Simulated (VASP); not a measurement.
# Mg in VASP: single point with PBEsol+D4

Aim: the single point of Mg with PBEsol+D4.

Everything below comes from runs of VASP 6.6.1. Logs are shortened: lines on timing, memory, paths and dates and some standing lists are left out, and cuts for length are marked.

## 1. The cell of the first run

The cell holds a slab with vacuum, 3 atoms: a = 3.125 Å, b = 3.125 Å, c = 25.157 Å, α = 90.00°, β = 90.00°, γ = 120.00°.

## 2. Single point, PBEsol+D4

INCAR reads:

```
SYSTEM = Mg
  PREC = Accurate
  ENCUT = 520
  EDIFF = 1E-6
  ISMEAR = 1
  SIGMA = 0.1
  LREAL = .False.
  LASPH = .True.
  NELM = 120
  ALGO = Normal
  ISIF = 2
  LWAVE = .False.
  LCHARG = .False.
  LDIPOL = .True.
  IDIPOL = 3
  DIPOL = 0.5 0.5 0.379
  GGA = PS
  IVDW = 13
  NBANDS = 10
  GGA_COMPAT = .False.
  NELMDL = -8
```

KPOINTS reads:

```
regular mesh
0
Gamma
  12 12 1
  0 0 0
```

POSCAR reads:

```
Mg
1.0
    3.1251710931      0.0000000000      0.0000000000
   -1.5625855466      2.7064775578      0.0000000000
    0.0000000000      0.0000000000     25.1567271062
Mg
3
Direct
    0.6666666667      0.3333333333      0.2782555922
    0.3333333333      0.6666666667      0.3791810618
    0.6666666667      0.3333333333      0.4783998024
```

Potentials or basis: VASP PAW PBE potentials, release 64 (Mg).

Run with:

```console
$ cat potpaw_PBE.64/Mg/POTCAR > POTCAR
$ mpirun -np 1 vasp_std > vasp.out
```

OUTCAR:

```text
SYSTEM = Mg
   PREC = Accurate
   ENCUT = 520
   EDIFF = 1E-6
   ISMEAR = 1
   LREAL = .False.
   LASPH = .True.
   NELM = 120
   ISIF = 2
   GGA = PS
   IVDW = 13
   NELMDL = -8

 ion  position               nearest neighbor table
   1  0.667  0.333  0.278-   2 3.11   2 3.11   2 3.11
   2  0.333  0.667  0.379-   3 3.08   3 3.08   3 3.08   1 3.11   1 3.11   1 3.11
   3  0.667  0.333  0.478-   2 3.08   2 3.08   2 3.08

  LATTYP: Found a hexagonal cell.
 ALAT       =     3.1251710931
 C/A-ratio  =     8.0497119539

  Lattice vectors:

 A1 = (   3.1251710931,   0.0000000000,   0.0000000000)
 A2 = (  -1.5625855466,   2.7064775578,   0.0000000000)
 A3 = (   0.0000000000,   0.0000000000,  25.1567271062)

Analysis of symmetry for initial positions (statically):
=====================================================================
 Subroutine PRICEL returns:
 Original cell was already a primitive cell.

 Routine SETGRP: Setting up the symmetry group for a
 hexagonal supercell.

 Subroutine GETGRP returns: Found  6 space group operations
 (whereof  6 operations were pure point group operations)
 out of a pool of 24 trial point group operations.

The static configuration has the point symmetry C_3v.

Analysis of symmetry for dynamics (positions and initial velocities):
=====================================================================
 Subroutine PRICEL returns:
 Original cell was already a primitive cell.

 Routine SETGRP: Setting up the symmetry group for a
 hexagonal supercell.

 Subroutine GETGRP returns: Found  6 space group operations
 (whereof  6 operations were pure point group operations)
 out of a pool of 24 trial point group operations.

The dynamic configuration has the point symmetry C_3v.

 Subroutine INISYM returns: Found  6 space group operations
 (whereof  6 operations are pure point group operations),
 and found     1 'primitive' translations

----------------------------------------------------------------------------------------

                                     Primitive cell

  volume of cell :     212.7808

  direct lattice vectors                    reciprocal lattice vectors
     3.125171093  0.000000000  0.000000000     0.319982481  0.184741972  0.000000000
    -1.562585547  2.706477558  0.000000000     0.000000000  0.369483943  0.000000000
     0.000000000  0.000000000 25.156727106     0.000000000  0.000000000  0.039750799

  length of vectors
     3.125171093  3.125171093 25.156727106     0.369483943  0.369483943  0.039750799

  position of ions in fractional coordinates (direct lattice)
     0.666666667  0.333333333  0.278255592
     0.333333333  0.666666667  0.379181062
     0.666666667  0.333333333  0.478399802

  ion indices of the primitive-cell ions
   primitive index   ion index
                 1           1
                 2           2
                 3           3

----------------------------------------------------------------------------------------

 KPOINTS: regular mesh

Automatic generation of k-mesh.
 Grid dimensions read from file:
 generate k-points for:   12   12    1

 Generating k-lattice:

  Cartesian coordinates                     Fractional coordinates (reciprocal lattice)
     0.026665207  0.015395164  0.000000000     0.083333333  0.000000000  0.000000000
     0.000000000  0.030790329  0.000000000     0.000000000  0.083333333  0.000000000
     0.000000000  0.000000000  0.039750799     0.000000000  0.000000000  1.000000000

  Length of vectors
     0.030790329  0.030790329  0.039750799

  Shift w.r.t. Gamma in fractional coordinates (k-lattice)
     0.000000000  0.000000000  0.000000000

 Subroutine IBZKPT returns following result:
 ===========================================

 Found     19 irreducible k-points:

 Following reciprocal coordinates:
            Coordinates               Weight
  0.000000  0.000000  0.000000      1.000000
  0.083333  0.000000  0.000000      6.000000
  0.166667  0.000000  0.000000      6.000000
  0.250000  0.000000  0.000000      6.000000
  0.333333 -0.000000  0.000000      6.000000
  0.416667 -0.000000  0.000000      6.000000
[... 11 lines left out ...]
  0.333333  0.250000  0.000000     12.000000
  0.333333  0.333333  0.000000      2.000000
   k-points           NKPTS =     19   k-points in BZ     NKDIM =     19   number of bands    NBANDS=     10
   number of dos      NEDOS =    301   number of ions     NIONS =      3
   total plane-waves  NPLWV = 110592
   dimension x,y,z NGX =    24 NGY =   24 NGZ =  192
   dimension x,y,z NGXF=    48 NGYF=   48 NGZF=  384
   ions per type =               3
   NGX,Y,Z   is equivalent  to a cutoff of  12.77, 12.77, 12.69 a.u.
   NGXF,Y,Z  is equivalent  to a cutoff of  25.53, 25.53, 25.38 a.u.
 SYSTEM =  Mg
   PREC   = accura    normal or accurate (medium, high low for compatibility)
   ISTART =      0    job   : 0-new  1-cont  2-samecut
   ICHARG =      2    charge: 1-file 2-atom 10-const
   ISPIN  =      1    spin polarized calculation?
   LNONCOLLINEAR =      F non collinear calculations
   LSORBIT =      F    spin-orbit coupling
   LASPH  =      T    aspherical Exc in radial PAW
   ENCUT  =  520.0 eV  38.22 Ry    6.18 a.u.   5.81  5.81 46.77*2*pi/ulx,y,z
   NELM   =    120;   NELMIN=  2; NELMDL= -8     # of ELM steps
   EDIFF  = 0.1E-05   stopping-criterion for ELM
   LREAL  =      F    real-space projection
   EDIFFG = 0.1E-04   stopping-criterion for IOM
   NSW    =      0    number of steps for IOM
   IBRION =     -1    ionic relax: 0-MD 1-quasi-New 2-CG
   NFREE  =      0    steps in history (QN), initial steepest desc. (CG)
   ISIF   =      2    stress and relaxation
   ISYM   =      2    0-nonsym 1-usesym 2-fastsym
   POTIM  = 0.5000    time-step for ionic-motion
   TEBEG  =    0.0;   TEEND  =   0.0 temperature during run
   PSTRESS=    0.0 pullay stress
   NELECT =       6.0000    total number of electrons
   NUPDOWN=      -1.0000    fix difference up-down
   EMIN   =  10.00;   EMAX   =-10.00  energy-range for DOS
   EFERMI =   0.00;   METHOD = LEGACY
   ISMEAR =     1;   SIGMA  =   0.10  broadening in eV -4-tet -1-fermi 0-gaus
   EFERMI_NEDOS =   21; number of points for ismear=-14 and -15
   IALGO  =     38    algorithm
   IMIX   =      4    mixing-type and parameters
     AMIX     =   0.40;   BMIX     =  1.00
     AMIX_MAG =   1.60;   BMIX_MAG =  1.00
  volume/ion in A,a.u.               =      70.93       478.64
  Fermi-wavevector in a.u.,A,eV,Ry     =   0.498289  0.941629  3.378214  0.248292
  Thomas-Fermi vector in A             =   1.505201
   LORBIT       =      0    0 simple, 1 ext, 2 COOP (PROOUT), +10 PAW based schemes
   GGA     = PS    functional components
   LHFCALC =     F    Hartree Fock is set to
   AEXX    =    0.0000 exact exchange contribution
   IVDW    =    13    specifies the selected vdW correction
   LEPSILON=     F    determine dielectric tensor
   LRPA    =     F    only Hartree local field effects (RPA)
 non-spin polarized calculation
 Methfessel and Paxton  Order N= 1 SIGMA  =   0.10
  energy-cutoff  :      520.00
  volume of cell :      212.78
 maximum number of plane-waves:      5756
 NGX is ok and might be reduce to    24

 dipolmoment           0.000000      0.000000     -0.000147 electrons x Angstroem

 number of electron       6.0000000 magnetization

 dipolmoment           0.000000      0.000000      0.000083 electrons x Angstroem

 Free energy of the ion-electron system (eV)
  ---------------------------------------------------
  ext. energy  EPLUGINS =         0.00000000
  ---------------------------------------------------
  free energy    TOTEN  =        -4.46022323 eV

  energy without entropy =       -4.45689667  energy(sigma->0) =       -4.45911438

 E-fermi :  -1.7219     XC(G=0):  -3.3484

 val. band max:       -1.7516399188   @ k =   0.3333   0.2500   0.0000
 cond. band min:      -1.7045153553   @ k =   0.3333   0.3333   0.0000
 fundamental gap:      0.0471245635
 Fermi energy:        -1.7219428513

 k-point     1 :       0.0000    0.0000    0.0000
  band No.  band energies     occupation
      1      -8.4141      2.00000
      2      -7.0383      2.00000
      3      -4.8458      2.00000
      4      -2.6233      2.00000
      5       0.0324     -0.00000
      6       1.5470      0.00000
      7       2.0141      0.00000
      8       2.8262      0.00000
      9       2.8713      0.00000
     10       4.5372      0.00000

 k-point     2 :       0.0833    0.0000    0.0000
  band No.  band energies     occupation
      1      -8.2716      2.00000
      2      -6.8971      2.00000
      3      -4.7055      2.00000
      4      -2.4901      2.00000
      5       0.1672     -0.00000
      6       1.6859      0.00000
      7       2.1552      0.00000
      8       2.9651      0.00000
      9       3.0100      0.00000
     10       4.6705      0.00000

 k-point     3 :       0.1667    0.0000    0.0000
  band No.  band energies     occupation
      1      -7.8455      2.00000
      2      -6.4750      2.00000
      3      -4.2867      2.00000
      4      -2.0904      2.00000
      5       0.5650      0.00000
      6       2.0999      0.00000
      7       2.5768      0.00000
      8       3.3762      0.00000
      9       3.4209      0.00000
     10       4.9967      0.00000
[... 183 lines left out ...]
 k-point    18 :       0.3333    0.2500    0.0000
  band No.  band energies     occupation
      1      -3.3050      2.00000
      2      -2.0363      2.00008
      3      -1.7516      1.47890
      4      -0.3851     -0.00000
      5      -0.3467     -0.00000
      6       0.5586      0.00000
      7       1.5089      0.00000
      8       2.1318      0.00000
      9       2.3453      0.00000
     10       3.6416      0.00000

 k-point    19 :       0.3333    0.3333    0.0000
  band No.  band energies     occupation
      1      -1.9488      2.00612
      2      -1.9315      2.01161
      3      -1.7045      0.70994
      4      -1.0074     -0.00000
      5      -0.7153     -0.00000
      6       0.4998      0.00000
      7       1.2748      0.00000
      8       2.2126      0.00000
      9       2.3035      0.00000
     10       3.5586      0.00000

------------------------ aborting loop because EDIFF is reached ----------------------------------------

 vacuum level on the upper side and lower side of the slab       (xc-potential included)        -0.014        -0.015

  DFT-D4 for vdW energy calculation

  Edisp (eV):   -0.15168

  FORCE on cell =-STRESS in cart. coord.  units (eV):
  Direction    XX          YY          ZZ          XY          YZ          ZX
  --------------------------------------------------------------------------------------
  -------------------------------------------------------------------------------------
  Total      -0.18063    -0.18063     0.74095     0.00000     0.00000    -0.00000
  in kB      -1.36010    -1.36010     5.57917     0.00000     0.00000    -0.00000
  external pressure =        0.95 kB  Pullay stress =        0.00 kB

 VOLUME and BASIS-vectors are now :
 -----------------------------------------------------------------------------
  energy-cutoff  :      520.00
  volume of cell :      212.78
      direct lattice vectors                 reciprocal lattice vectors
     3.125171093  0.000000000  0.000000000     0.319982481  0.184741972  0.000000000
    -1.562585547  2.706477558  0.000000000     0.000000000  0.369483943  0.000000000
     0.000000000  0.000000000 25.156727106     0.000000000  0.000000000  0.039750799

 POSITION                                       TOTAL-FORCE (eV/Angst)
 -----------------------------------------------------------------------------------
      1.56259      0.90216      7.00000        -0.000000      0.000000     -0.111155
     -0.00000      1.80432      9.53895         0.000000      0.000000     -0.073457
      1.56259      0.90216     12.03497         0.000000      0.000000      0.184611
 -----------------------------------------------------------------------------------
    total drift:                                0.000000     -0.000000     -0.000004

  FREE ENERGIE OF THE ION-ELECTRON SYSTEM (eV)
  ---------------------------------------------------
  free  energy   TOTEN  =        -4.6119075244 eV

  energy  without entropy=       -4.6085809563  energy(sigma->0) =       -4.61079867

 vacuum level on the upper side and lower side of the slab         2.023         2.025
```

Run time: 65 s. Hardware: 1 thread of Intel Xeon 8481C, shared host; peak memory 0.31 GiB.

Results:

```yaml
Free_energy: -4.6119 eV
Largest_force: 0.185 eV/Å
Band_gap_on_the_k_mesh: zero (bands 3 and 4 overlap by 1.31 eV)
Dispersion_energy_per_atom: -0.051 eV
```

Forces in eV/Å, atoms in the order of the input:
```
Mg   0.000  0.000 -0.111
Mg   0.000  0.000 -0.073
Mg   0.000  0.000  0.185
```

Caveat: the PAW data sets were made with another functional, which shifts forces and pressure a little.

The gap in the log of VASP goes by the Fermi energy; the results here count the filled bands.